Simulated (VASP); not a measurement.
A run of VASP 6.6.1 is set up as follows.

The input POSCAR:

```
CdF2
1.0
    0.0000000000      2.6941776810      2.6941776810
    2.6941776810      0.0000000000      2.6941776810
    2.6941776810      2.6941776810      0.0000000000
Cd F
1 2
Direct
    0.0000000000      0.0000000000      0.0000000000
    0.2500000000      0.2500000000      0.2500000000
    0.7500000000      0.7500000000      0.7500000000
```

INCAR.step1

```
SYSTEM = CdF2
PREC = Accurate
ENCUT = 660
ISMEAR = 0
SIGMA = 0.01
LREAL = .FALSE.
LASPH = .TRUE.
NELM = 120
ISYM = 0
NBANDS = 20
GGA = PE
ALGO = Normal
EDIFF = 1E-5
LWAVE = .TRUE.
LCHARG = .FALSE.
GGA_COMPAT = .FALSE.
```

Contents of INCAR.step2:

```
SYSTEM = CdF2
PREC = Accurate
ENCUT = 660
EDIFF = 1E-6
ISMEAR = 0
SIGMA = 0.01
LREAL = .FALSE.
LASPH = .TRUE.
NELM = 120
ALGO = Normal
ISIF = 2
LWAVE = .FALSE.
LCHARG = .TRUE.
METAGGA = R2SCAN
LMIXTAU = .TRUE.
LELF = .TRUE.
LVHAR = .TRUE.
ISYM = 0
NBANDS = 20
ISTART = 1
GGA_COMPAT = .FALSE.
```

The input KPOINTS:

```
Automatic mesh
0
Gamma
  6 6 6
  0.5 0.5 0.5
```

Potentials or basis: VASP PAW PBE potentials, release 64 (Cd, F).

Launch:

```console
$ cat potpaw_PBE.64/Cd/POTCAR potpaw_PBE.64/F/POTCAR > POTCAR
$ cp INCAR.step1 INCAR
$ mpirun -np 1 vasp_std > vasp.out
$ cp INCAR.step2 INCAR
$ mpirun -np 1 vasp_std > vasp.out
```

(1) What does it give for the band gap on the k mesh?

(2) Estimate the pressure.

## Answers

(1) 4.05 eV (least direct gap 4.51 eV).

(2) 0.7 GPa.

Caveat: the PAW data sets were made with another functional, which shifts forces and pressure a little; a shifted mesh leaves out Γ, where band edges can lie.

Run time: the r2SCAN single point behind this (3 atoms in its input) took 12 min (wall time) on one MPI rank of Intel Xeon 8259CL. The host was shared with other jobs, which can slow a run.
